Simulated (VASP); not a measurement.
Write the native input for VASP 6.6.1 that does the following.

```
Task                   : single point
Functional             : PBEsol
Potentials or basis    : VASP PAW PBE potentials, release 64 (B, P)
Cutoff                 : 420 eV
k mesh                 : 12 × 12 × 1
Occupations            : gaussian, width 0.04 eV
Spin                   : non-collinear spin, zero start, spin-orbit coupling
Starting moments       : [[0.0, 0.0, 0.0], [0.0, 0.0, 0.0]] μB
Dipole correction      : yes
Further INCAR settings : ALGO = Normal; EDIFF = 1e-06; NBANDS = 20; NELMDL = -8
```

The structure of BP lies in POSCAR:

```
BP
1.0
    3.1631428092      0.0000000000      0.0000000000
   -1.5815714046      2.7393620286      0.0000000000
    0.0000000000      0.0000000000     21.3400000000
B P
1 1
Direct
    0.3333333333      0.6666666667      0.6466843024
    0.0000000000      0.0000000000      0.6455132354
```

These files were run (other wordings do the same):

INCAR

```
ALGO = Normal
DIPOL = 0.5 0.5 0.646
EDIFF = 1E-6
ENCUT = 420
GGA = PS
GGA_COMPAT = False
IDIPOL = 3
ISIF = 2
ISMEAR = 0
LASPH = True
LCHARG = False
LDIPOL = True
LORBIT = 11
LORBMOM = True
LREAL = False
LSORBIT = True
LWAVE = False
MAGMOM = 0 0 0 0 0 0
NBANDS = 20
NELM = 200
NELMDL = -8
PREC = Accurate
SIGMA = 0.04
```

KPOINTS

```
k-points
0
Gamma
  12 12 1
```

Potentials or basis: VASP PAW PBE potentials, release 64 (B, P).

Launch:

```bash
$ cat potpaw_PBE.64/B/POTCAR potpaw_PBE.64/P/POTCAR > POTCAR
$ mpirun -np 1 vasp_ncl > vasp.out
```

It gave:

The largest force is 0.061 eV/Å, the net moment is 0.00 μB per cell and the valence electrons inside the program's atomic spheres are B 2.00; P 2.64.

Caveat: the PAW data sets were made with another functional, which shifts forces and pressure a little.

Wall time 8.4 min on 1 thread of Intel(R) Xeon(R) Processor (Emerald Rapids) (shared host), peak memory 0.66 GiB.
